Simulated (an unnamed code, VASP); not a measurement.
AlN in VASP and in the unnamed code

```
CELL_PARAMETERS angstrom
3.13032 0.00000 0.00000
0.00000 3.13032 0.00000
0.00000 0.00000 3.13032
ATOMIC_POSITIONS crystal
Al 0.00000 0.00000 0.00000
N 0.50000 0.50000 0.50000
```

Alike in both runs: task relaxation of cell and atoms; functional PBE; k mesh 5 × 5 × 5; occupations gaussian, width 0.15 eV; no spin polarisation.

|  | VASP | unnamed code |
| --- | --- | --- |
| version | VASP 6.6.1 | unnamed code |
| potentials or method | VASP PAW PBE potentials, release 64 (Al, N), cutoff 600 eV | scalar-relativistic, plane waves, PAW |
| valence electrons in the cell | 8 | 8 |

|  | VASP | unnamed code | unnamed code less VASP |
| --- | --- | --- | --- |
| gap on the k mesh at the Fermi level, each at its own relaxed structure (eV) | 0.18 | 0.17 | -0.006 |
| relaxed volume (Å³/atom) | 8.91 | 8.93 | +0.017 |
| relaxed cell length with the largest relative difference (Å) | 2.612 | 2.614 | +0.0017 |

Noted on VASP's run: the volume moved by over 15 %.

Run times:

|  | VASP | unnamed code |
| --- | --- | --- |
| wall time | not given | 2.5 s |
| run on | 1 core | 1 thread |
| processor | Intel Xeon Platinum 8488C (Sapphire Rapids) | Arm Neoverse V1 |
| launch command | `mpirun -np 1 vasp_std > vasp.out` | `dft run input.yaml --threads 1 --pin off --max-ram 2560MiB --backend cpu --events-out ev --progress --plain --runs-dir out` |

Each time is that of a single run on a shared host, so it is rough. The unnamed code's time covers its whole relaxation, of 6 steps. The unnamed code was a development build. These times show the scale of the cost.
